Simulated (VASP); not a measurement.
Set up this calculation in VASP 6.6.1, as the native input.

- Task: single point
- Functional: PBE
- Potentials or basis: VASP PAW PBE potentials, release 64 (Si, C)
- Cutoff: 600 eV
- k mesh: 22 × 22 × 22
- Occupations: gaussian, width 0.02 eV
- Spin: no spin polarisation
- Dipole correction: no
- Further INCAR settings: ALGO = Normal; EDIFF = 1e-06; NBANDS = 11

The structure of SiC lies in POSCAR:

```
SiC
1.0
    0.0000000000      1.8663988639      1.8663988639
    1.8663988639      0.0000000000      1.8663988639
    1.8663988639      1.8663988639      0.0000000000
Si C
1 1
Direct
    0.0000000000      0.0000000000      0.0000000000
    0.2500000000      0.2500000000      0.2500000000
```

One way to write it, as run:

INCAR

```
SYSTEM = SiC
PREC = Accurate
ENCUT = 600
EDIFF = 1E-6
ISMEAR = 0
SIGMA = 0.02
LREAL = .FALSE.
LASPH = .TRUE.
NELM = 120
ALGO = Normal
ISIF = 2
LWAVE = .FALSE.
LCHARG = .FALSE.
GGA = PE
NBANDS = 11
GGA_COMPAT = .FALSE.
```

KPOINTS

```
regular mesh
0
G
  22 22 22
  0 0 0
```

Potentials or basis: VASP PAW PBE potentials, release 64 (Si, C).

Command:

```sh
$ cat potpaw_PBE.64/Si/POTCAR potpaw_PBE.64/C/POTCAR > POTCAR
$ mpirun -np 1 vasp_std > vasp.out
```

Results of the run:

The pressure is 249.4 GPa and the band gap on the k mesh is 0.78 eV (least direct gap 4.80 eV).

Caveat: the cell stands under pressure; semilocal functionals underestimate gaps, and a narrow one can read as zero.

Wall time 38 s on 1 thread of Intel Xeon 8481C, with other jobs on the host, peak memory 0.18 GiB.
